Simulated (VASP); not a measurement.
Wanted: the native input for a VASP 6.6.1 run.

```
Task                   : relaxation of cell and atoms
Functional             : PBE
Potentials or basis    : VASP PAW PBE potentials, release 64 (Al, V_sv, N)
Cutoff                 : 600 eV
k mesh                 : 18 × 18 × 4
Occupations            : gaussian, width 0.1 eV
Spin                   : no spin polarisation
Dipole correction      : no
Further INCAR settings : ALGO = Normal; EDIFF = 1e-07; IBRION = 2; EDIFFG = -0.01; NSW = 100; ISIF = 3
```

The structure of Al5VN6 lies in POSCAR:

```
Al5VN6
1.0
    2.8693290615      0.0000000000      0.0000000000
   -1.4346645308      2.4849118591      0.0000000000
    0.0000000000      0.0000000000     14.2613428331
Al V N
5 1 6
Direct
    0.0000000000      0.0000000000      0.0000000000
    0.3333333333      0.6666666667      0.8351128598
    0.6666666667      0.3333333333      0.6700373210
    0.3333333333      0.6666666667      0.3299626790
    0.6666666667      0.3333333333      0.1648871402
    0.0000000000      0.0000000000      0.5000000000
    0.6666666667      0.3333333333      0.9175760633
    0.0000000000      0.0000000000      0.7528036109
    0.3333333333      0.6666666667      0.5902803203
    0.6666666667      0.3333333333      0.4097196797
    0.0000000000      0.0000000000      0.2471963891
    0.3333333333      0.6666666667      0.0824239367
```

One way to write it, as run:

INCAR

```
PREC = Accurate ; ENCUT = 600
EDIFF = 1E-7 ; ISMEAR = 0
SIGMA = 0.1 ; LREAL = False
LASPH = True ; NELM = 60
ALGO = Normal ; ISIF = 3
LWAVE = False ; LCHARG = False
GGA = PE ; IBRION = 2
NSW = 100 ; EDIFFG = -0.01
```

KPOINTS

```
Automatic mesh
0
Gamma
  18 18 4
```

Potentials or basis: VASP PAW PBE potentials, release 64 (Al, V_sv, N).

Launch:

```sh
$ cat potpaw_PBE.64/Al/POTCAR potpaw_PBE.64/V_sv/POTCAR potpaw_PBE.64/N/POTCAR > POTCAR
$ mpirun -np 1 vasp_std > vasp.out
```

Results of the run:

```
Relaxed volume                        : 8.47 Å³/atom
Relaxed cell                          : a = 2.868 Å, b = 2.868 Å, c = 14.264 Å, α = 90.00°, β = 90.00°, γ = 120.00°
Space group after relaxing (to 0.1 Å) : P-3m1 (No. 164)
Energy gained by relaxing             : 0.0 meV/atom
Ionic steps                           : 6
Pressure after relaxing               : 0.0 GPa
Largest force after relaxing          : 0.009 eV/Å
Band gap on the k mesh                : zero (bands 29 and 30 overlap by 0.68 eV)
```

Caveat: the run has no spin polarisation.

Run time: 23 min on 1 thread of AMD EPYC 9R45 96-Core Processor (Zen 5) (shared host), peak memory 0.61 GiB.
